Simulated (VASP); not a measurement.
**SnSe: single point with r2SCAN**

Crystal: SnSe.

```
Sn Se
1.0
     0.00000    3.42996    3.42996
     3.42996    0.00000    3.42996
     3.42996    3.42996    0.00000
Sn Se
1 1
Cartesian
  0.0000 0.0000 0.0000
  1.7150 1.7150 1.7150
```

```yaml
Program: VASP 6.6.1
Task: single point
Functional: r2SCAN
Potentials_or_basis: VASP PAW PBE potentials, release 64 (Sn_d, Se)
Cutoff: 520 eV
k_mesh: 6 × 6 × 6
Occupations: fermi-dirac, width 0.02 eV
Spin: no spin polarisation
Dipole_correction: no
Further_INCAR_settings: ALGO = Normal; EDIFF = 1e-07; NBANDS = 17
```

The pressure is -1.8 GPa and the band gap on the k mesh is 0.39 eV (least direct gap 0.84 eV).

Levels at points of the mesh, in eV from the valence-band top:
```
           k point  band 6  band 7  band 8  band 9  band 10  band 11  band 12  band 13  band 14  band 15
(0.00, 0.00, 0.00)  -13.37   -5.30   -2.13   -2.13    -2.13     1.81     1.81     1.81     5.12     8.05
(0.50, 0.00, 0.00)  -12.95   -7.07   -2.62   -2.62    -1.96     2.57     2.57     3.54     6.71     7.72
(0.50, 0.50, 0.00)  -12.80   -7.34   -3.28   -3.28    -0.45     0.39     4.56     4.56     5.98     7.59
```

Wall time 49 s on 1 thread of Intel(R) Xeon(R) 6975P-C (Granite Rapids) (shared host), peak memory 0.21 GiB.

Caveat: the structure was generated, so it needn't be the stable form of SnSe; semilocal functionals underestimate gaps, and a narrow one can read as zero; the PAW data sets were made with another functional, which shifts forces and pressure a little; spin-orbit coupling is left out, which moves the levels of the heavy elements. A k mesh can miss the band edges.
